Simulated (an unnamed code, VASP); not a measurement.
## WS2 in VASP and in the unnamed code

```
W S
1.0
     3.17587    0.00000    0.00000
    -1.58793    2.75038    0.00000
     0.00000    0.00000   17.21911
W S
1 2
Direct
  0.33333 0.66667 0.00000
  0.66058 0.33333 0.90714
  0.67275 0.33333 0.09286
```

Change from the starting cell: mode 4 frozen in at -0.019 Å, equal normal strain along x, y and z +0.0167.

Alike in both runs: task single point; functional PBEsol; dispersion D3(BJ); k mesh 12 × 12 × 2; occupations gaussian, width 0.05 eV; no spin polarisation.

|  | VASP | unnamed code |
| --- | --- | --- |
| version | VASP 6.6.1 | unnamed code |
| potentials or method | VASP PAW PBE potentials, release 64 (W_sv, S) | scalar-relativistic, plane waves, PAW |
| plane-wave cutoff (eV) | 520 | 420 |
| valence electrons in the cell | 26 | 26 |

The unnamed code gave:

| Quantity | Value |
| --- | --- |
| gap on the k mesh at the Fermi level (eV) | 1.90 |
| least direct gap on the mesh (eV) | 1.90 |
| rms of the force components (eV/Å) | 0.418 |

Question: Estimate VASP's values.

Answer: gap on the k mesh at the Fermi level (eV): 1.90; least direct gap on the mesh (eV): 1.91; rms of the force components (eV/Å): 0.409.

VASP's potentials were made for PBE, not for PBEsol. Atom by atom the forces differ by 0.010 eV/Å (rms over components).

Neither program's run includes spin-orbit coupling.

Run times:

- unnamed code: 11 s of wall time on 1 thread of an Intel Xeon 6975P-C (Granite Rapids), started by `dft run input.yaml --threads 1 --pin off --max-ram 2048MiB --backend cpu --events-out ev --progress --plain --runs-dir out`.

Each time is that of a single run on a shared host, so it is rough. A time includes anything else that the run computed. The unnamed code was a development build. These times show the scale of the cost.
